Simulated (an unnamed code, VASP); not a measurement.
**One calculation of LiH, two programs**

The input INCAR:

```
SYSTEM = LiH
  ALGO = Normal
  EDIFF = 1E-6
  EDIFFG = -0.01
  ENCUT = 600
  GGA = PE
  IBRION = 2
  ISIF = 3
  ISMEAR = 0
  LASPH = .True.
  LCHARG = .False.
  LREAL = .False.
  LWAVE = .False.
  NELM = 60
  NSW = 100
  PREC = Accurate
  SIGMA = 0.1
```

KPOINTS

```
k-points
0
Gamma
  24 24 14
  0 0 0
```

POSCAR

```
LiH
1.0
    1.4023181900     -1.9808826400      0.0000000000
    1.4023181900      1.9808826400      0.0000000000
    0.0000000000      0.0000000000      3.9701870800
Li H
1 1
Direct
    0.5000000000      0.5000000000      0.5000000000
    0.0000000000      0.0000000000      0.0000000000
```

Input for the unnamed code:

```yaml
crystal:
  lattice:
    - [1.40231819, -1.98088264, 0.0]
    - [1.40231819, 1.98088264, 0.0]
    - [0.0, 0.0, 3.97018708]
  atoms:
    - { symbol: Li, position: [0.5, 0.5, 0.5] }
    - { symbol: H, position: [0.0, 0.0, 0.0] }
basis:
  ecutwfc: 420
kpoints:
  mp_grid: { grid: [24, 24, 14] }
hamiltonian:
  xc: pbe
scf:
  occupations: { method: gaussian, width: 0.1 }
output:
  forces: true
  stress: true
  eigenvalues: true
  write_density: true
  write_potential: true
  elf: true
  volumetric_format: npy
relax:
  adjacent_minimum: "off"
  f_tol: 0.01
  max_steps: 80
  cell: { stress_tol: 0.05 }
```

Change from the starting cell: species swapped into the TiNb type (Cmmm, No. 65).

Alike in both runs: task relaxation of cell and atoms; functional PBE; k mesh 24 × 24 × 14; occupations gaussian, width 0.1 eV; no spin polarisation.

|  | VASP | unnamed code |
| --- | --- | --- |
| version | VASP 6.6.1 | unnamed code |
| potentials or method | VASP PAW PBE potentials, release 64 (Li_sv, H), cutoff 600 eV | scalar-relativistic, plane waves, PAW |
| valence electrons in the cell | 4 | 4 |

VASP gave:

```
gap on the k mesh at the Fermi level, each at its own relaxed structure (eV)  : 0.16
relaxed volume (Å³/atom)                                                      : 9.00
relaxed length of the cell vector where the two differ most in proportion (Å) : 2.838
```

**Question.** Which values does the unnamed code return?

**Answer.** gap on the k mesh at the Fermi level, each at its own relaxed structure (eV): 0.08; relaxed volume (Å³/atom): 9.99; relaxed length of the cell vector where the two differ most in proportion (Å): 3.073.

One of these differences is far larger than is usual between the two programs; its cause wasn't traced.

Noted on VASP's run: the cutoff is under 1.25 times that of the potentials, so the pressure is a little rough; the volume moved by over 15 %.

How long it took:

- unnamed code: 139 s of wall time on 1 thread of an Intel Xeon 6975P-C (Granite Rapids), started by `dft run input.yaml --threads 1 --pin off --max-ram 2048MiB --backend cpu --events-out ev --progress --plain --runs-dir out`.

Each time is that of a single run on a shared host, so it is rough. The unnamed code's time covers its whole relaxation, of 22 steps. The unnamed code was a development build. These times show the scale of the cost.
